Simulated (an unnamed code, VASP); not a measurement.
## One calculation of MoSe2, two programs

```
Se Mo
1.0
     3.23800    0.00000    0.00000
    -1.61900    2.80419    0.00000
     0.00000    0.00000   32.68329
Se Mo
2 1
Cartesian
  0.0000 1.8695 14.6663
  0.0000 1.8695 18.0163
  0.0000 0.0000 16.3412
```

Alike in both runs: task single point; functional PBE; dispersion D3(BJ); k mesh 9 × 9 × 1; occupations gaussian, width 0.02 eV; no spin polarisation.

```csv
,VASP,unnamed code
version,VASP 6.6.1,unnamed code
potentials or method,"VASP PAW PBE potentials, release 64 (Se, Mo_sv), cutoff 400 eV","scalar-relativistic, plane waves, PAW"
valence electrons in the cell,26,46
```

```csv
,VASP,unnamed code,unnamed code less VASP
gap on the k mesh at the Fermi level (eV),1.64,1.64,-0.004
least direct gap on the mesh (eV),1.68,1.68,0.000
rms of the force components (eV/Å),0.148,0.127,-0.0209
```

VASP's potentials hold 26 valence electrons a cell and the unnamed code's 46, so a difference there can come from the potentials and not from the codes. The unnamed code's warnings: structure snapped to symmetry.

How long it took:

|  | VASP | unnamed code |
| --- | --- | --- |
| wall time | not given | 10 s |
| run on | 1 core | 2 threads |
| processor | AMD EPYC 9R45 (Zen 5) | Arm Neoverse N1 |
| launch command | `mpirun -np 1 vasp_std > vasp.out` | `dft run input.yaml --threads 2 --pin off --max-ram 6144MiB --backend cpu --events-out ev --progress --plain --runs-dir out` |

Each run was timed once on a shared host, so it is rough. A time includes anything else that the run computed. The unnamed code was a development build.
